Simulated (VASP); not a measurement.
A run of VASP 6.6.1:

File INCAR:

```
SYSTEM = LaHf31O63
  ALGO = Normal
  EDIFF = 1E-6
  ENCUT = 520
  GGA = PE
  GGA_COMPAT = .False.
  ISIF = 2
  ISMEAR = -1
  LASPH = .True.
  LCHARG = .False.
  LMAXMIX = 6
  LREAL = Auto
  LWAVE = .False.
  NBANDS = 402
  NCORE = 4
  NELECT = 698.0
  NELM = 200
  PREC = Accurate
  SIGMA = 0.01
```

File KPOINTS:

```
Automatic mesh
0
Gamma
  1 1 1
  0.25 0.25 0.25
```

POSCAR

```
LaHf31O63
1.0
   10.3232443400      0.0000000000     -0.0100672100
    0.0000000000     10.4249879500      0.0000000000
   -1.7858212400      0.0000000000     10.5551946600
Hf O La
31 63 1
Direct
    0.1364312000      0.2288015400      0.3538341200
    0.3565635200      0.4792165500      0.3907039500
    0.3635102100      0.2718806100      0.1476894600
    0.1362764400      0.0210757200      0.1060519000
    0.1418254800      0.2270322700      0.8562449800
    0.3618434800      0.4775248500      0.8948623900
    0.3600547200      0.2686549100      0.6460801600
    0.1425179100      0.0231659600      0.6022825000
    0.1364071300      0.7297446500      0.3527664400
    0.3627009200      0.9791728000      0.3951640900
    0.3625861500      0.7735499700      0.1454275700
    0.1436415100      0.5238619400      0.1052803000
    0.1383349700      0.7281856700      0.8532793800
    0.3557757400      0.9845234100      0.9005823400
    0.3583262400      0.7731403900      0.6454481300
    0.1384924100      0.5189730500      0.6027236500
    0.6372555000      0.2288497100      0.3556881000
    0.8628421600      0.4791258200      0.3959730600
    0.8582487100      0.2670542100      0.1517646800
    0.6362984800      0.0223789100      0.1044134700
    0.6395913800      0.2266808900      0.8557831900
    0.8762164300      0.4635495700      0.9153316700
    0.8683022700      0.2678331800      0.6478669300
    0.6380782600      0.0198764900      0.6040588100
    0.6379838700      0.7288276200      0.3507576800
    0.8606657700      0.9809829600      0.3919601000
    0.8615925400      0.7696844800      0.1440165800
    0.6371581600      0.5203836800      0.1018850000
    0.6194300400      0.7436295300      0.8630173000
    0.8642613400      0.9761774500      0.8965840500
    0.8712023500      0.7824301400      0.6356335800
    0.2117145900      0.3712162400      0.4854187800
    0.2756582300      0.1222320700      0.2618541800
    0.2747968700      0.1292267100      0.0137845900
    0.2244741300      0.3801416000      0.2375951600
    0.0306444300      0.1609535800      0.1755313200
    0.4660406900      0.4174522900      0.0777773700
    0.4651554600      0.3339622200      0.3275327300
    0.0338006400      0.0864822500      0.4239106900
    0.2271156400      0.3713777700      0.9893802600
    0.2778098200      0.1208513700      0.7616768500
    0.2765493400      0.1293029900      0.5110246500
    0.2264373700      0.3773849600      0.7395146000
    0.0370096700      0.1621969500      0.6745824700
    0.4436897600      0.4126499200      0.5672593300
    0.4704019300      0.3374630000      0.8249289300
    0.0351458000      0.0826989600      0.9238873300
    0.2242138100      0.8723144500      0.4872899100
    0.2729413500      0.6240769000      0.2576956900
    0.2757109400      0.6292337900      0.0098437900
    0.2238607700      0.8793509500      0.2387932000
    0.0312489100      0.6613837500      0.1727534400
    0.4629983000      0.9209187000      0.0795509500
    0.4666342500      0.8366956300      0.3259327100
    0.0348745400      0.5860198100      0.4238326300
    0.2223777800      0.8708553600      0.9892535800
    0.2743476900      0.6211847200      0.7598119900
    0.2763057300      0.6309337100      0.5106586600
    0.2201718800      0.8790062800      0.7368367000
    0.0289936900      0.6606784100      0.6754459300
    0.4628331900      0.9198385300      0.5806998100
    0.4521247800      0.8352949700      0.8373063100
    0.0320994600      0.5850599300      0.9244233300
    0.7349039600      0.3611280300      0.4868460900
    0.7744516800      0.1225881400      0.2618193700
    0.7758586200      0.1273797700      0.0117809200
    0.7222656700      0.3800918500      0.2411855700
    0.5347939000      0.1676144800      0.1732414700
    0.9741099900      0.4055814700      0.0807589000
    0.9650981000      0.3356182200      0.3257036600
    0.5349271000      0.0844557000      0.4254953800
    0.7261820600      0.3682513700      0.9985213600
    0.7751093800      0.1141117200      0.7618944200
    0.7781711400      0.1245330100      0.5137565600
    0.7452278000      0.3753684000      0.7596099100
    0.5390642300      0.1709397900      0.6723992600
    0.9661140100      0.4155726400      0.5785731100
    0.9774278800      0.3323341700      0.8287526300
    0.5324220600      0.0844565600      0.9229472100
    0.7242570600      0.8757581800      0.4866119500
    0.7759700700      0.6203744300      0.2537799400
    0.7771233900      0.6286930400     -0.0084807500
    0.7251070000      0.8802158700      0.2373787600
    0.5372577100      0.6725546900      0.1651797900
    0.9667308300      0.9111737200      0.0743158300
    0.9651391300      0.8357148800      0.3227312900
    0.5259058200      0.5875416100      0.4071959100
    0.7221639400      0.8752886000      0.9912404100
    0.5395887500      0.6863333300      0.6851243900
    0.7841576900      0.6377475300      0.5065573100
    0.7280355200      0.8648530100      0.7403357300
    0.9707234900      0.9162411400      0.5696014100
    0.9668270100      0.8343865300      0.8216486900
    0.5333934600      0.5832577600      0.9217459400
    0.6327413700      0.5136550900      0.6081166300
```

Potentials or basis: VASP PAW PBE potentials, release 64 (Hf_pv, O, La).

Launch:

```sh
$ cat potpaw_PBE.64/Hf_pv/POTCAR potpaw_PBE.64/O/POTCAR potpaw_PBE.64/La/POTCAR > POTCAR
$ mpirun -np 4 vasp_std > vasp.out
```

Hardware: 4 MPI ranks on AMD EPYC 7R43 64-Core Processor (Zen 3), on a shared host.

Problem. How long does it take, and how much memory?

Solution. Wall time 13 min on 4 MPI ranks on AMD EPYC 7R43 64-Core Processor (Zen 3) (shared host), peak memory 0.44 GiB a rank. Counts: scf iterations 18, k points 2.
